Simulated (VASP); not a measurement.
A run of VASP 6.6.1 is set up as follows.

File INCAR:

```
SYSTEM = Al3Ni
PREC     = Accurate       ! precision mode
ENCUT    = 520            ! plane-wave cutoff, eV
EDIFF    = 1E-7           ! SCF threshold, eV
ISMEAR   = 0              ! smearing method
SIGMA    = 0.1            ! smearing width, eV
LREAL    = .False.        ! projectors in reciprocal space
LASPH    = .True.         ! aspherical terms in the spheres
NELM     = 150            ! most SCF steps
ALGO     = Fast           ! electronic algorithm
ISIF     = 2              ! what is computed and relaxed
LWAVE    = .False.        ! write WAVECAR
LCHARG   = .False.        ! write CHGCAR
ISPIN    = 2              ! spin polarisation
MAGMOM   = 0 0 0 2        ! initial moments
LORBIT   = 11             ! projections on sites
LMAXMIX  = 4              ! l up to which the mixer works
GGA      = PE             ! functional
NBANDS   = 22             ! bands
```

KPOINTS

```
regular mesh
0
Gamma
  6 6 2
  0 0 0
```

Contents of POSCAR:

```
Al3Ni
1.0
    2.7030091300      0.0000000000      0.0000000000
   -1.3515045700      2.3408745700      0.0000000000
    0.0000000000      0.0000000000      8.9940636900
Al Ni
3 1
Direct
    0.3333333300      0.6666666700      0.0000000000
    0.6666666700      0.3333333300      0.2500000000
    0.6666666700      0.3333333300      0.7500000000
    0.3333333300      0.6666666700      0.5000000000
```

Potentials or basis: VASP PAW PBE potentials, release 64 (Al, Ni).

Launch:

```sh
$ cat potpaw_PBE.64/Al/POTCAR potpaw_PBE.64/Ni/POTCAR > POTCAR
$ mpirun -np 1 vasp_std > vasp.out
```

**Question.** Predict the pressure.

**Answer.** 2.2 GPa.

**Question.** What does it give for the site moments?

**Answer.** Al +0.00, +0.02; Ni +0.30 μB.

Forces in eV/Å, atoms in the order of the input:
```
Al   0.000  0.000  0.000
Al   0.000  0.000  1.692
Al   0.000  0.000 -1.692
Ni   0.000  0.000  0.000
```

Caveat: the k points lie up to 0.45 Å⁻¹ apart; forces of over 1 eV/Å act on the atoms, so gaps and moduli don't describe the material at rest.

The PBE single point behind this (4 atoms in its input) needed 2.2 min (wall time) on one MPI rank of Intel Xeon 8259CL. The host was shared with other jobs, which can slow a run.
